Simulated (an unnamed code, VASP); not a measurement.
**Al36H: VASP beside the unnamed code**

```xyz
37
Lattice="5.6288 0.0000 0.0000 -2.8144 4.8747 0.0000 0.0000 0.0000 35.9074" Properties=species:S:1:pos:R:3 pbc="T T T"
Al    0.0000    1.6249    4.0000
Al   -1.4072    4.0623    4.0000
Al    2.8144    1.6249    4.0000
Al    1.4072    4.0623    4.0000
Al    0.0000    0.0000    6.3103
Al   -1.4072    2.4374    6.3103
Al    2.8144    0.0000    6.3103
Al    1.4072    2.4374    6.3103
Al    1.4072    0.8125    8.6205
Al    0.0000    3.2498    8.6205
Al    4.2216    0.8125    8.6205
Al    2.8144    3.2498    8.6205
Al    0.0000    0.0000   10.9308
Al   -1.4072    2.4374   10.9308
Al    2.8144    0.0000   10.9308
Al    1.4072    2.4374   10.9308
Al    0.0000    1.6249   13.2230
Al   -1.4072    4.0623   13.2230
Al    2.8144    1.6249   13.2230
Al    1.4072    4.0623   13.2230
Al    0.0000    0.0000   15.5145
Al   -1.4072    2.4374   15.5145
Al    2.8144    0.0000   15.5145
Al    1.4072    2.4374   15.5145
Al    1.4072    0.8125   17.8382
Al    0.0000    3.2498   17.8382
Al    4.2216    0.8125   17.8382
Al    2.8144    3.2498   17.8382
Al    0.0000    0.0000   20.1482
Al   -1.4072    2.4374   20.1482
Al    2.8144    0.0000   20.1482
Al    1.4072    2.4374   20.1482
Al    0.0000    1.6249   22.5074
Al   -1.4072    4.0623   22.5074
Al    2.8144    1.6249   22.5074
Al    1.4072    4.0623   22.5074
H     0.7036    2.0311   25.0074
```

Alike in both runs: task single point; functional PBE; dispersion D3(BJ); k mesh 6 × 6 × 1; occupations gaussian, width 0.1 eV; no spin polarisation.

```csv
,VASP,unnamed code
version,VASP 6.6.1,unnamed code
potentials or method,"VASP PAW PBE potentials, release 64 (Al, H)","scalar-relativistic, plane waves, PAW"
plane-wave cutoff (eV),520,420
valence electrons in the cell,109,109
```

|  | VASP | unnamed code | unnamed code less VASP |
| --- | --- | --- | --- |
| gap on the k mesh at the Fermi level (eV) | none | none | - |
| rms of the force components (eV/Å) | 0.187 | 0.187 | 0.0000 |
| work function, face that differs most (eV) | 4.07 | 4.07 | -0.001 |

Atom by atom the forces differ by 0.001 eV/Å (rms over components). A gap of «none» marks a metal or a gap that the smearing closes.

Run times:

|  | VASP | unnamed code |
| --- | --- | --- |
| wall time | not given | 69 s |
| run on | 1 core | 2 threads |
| processor | AMD EPYC 7R13 | Intel Xeon Platinum 8259CL (Skylake/Cascade Lake) |
| launch command | `mpirun -np 1 vasp_std > vasp.out` | `dft run input.yaml --threads 2 --pin off --max-ram 6144MiB --backend cpu --events-out ev --progress --plain --runs-dir out` |

Each time is that of a single run on a host shared with other jobs, which can slow it. A time includes anything else that the run computed. The unnamed code was a development build. These times show the scale of the cost.
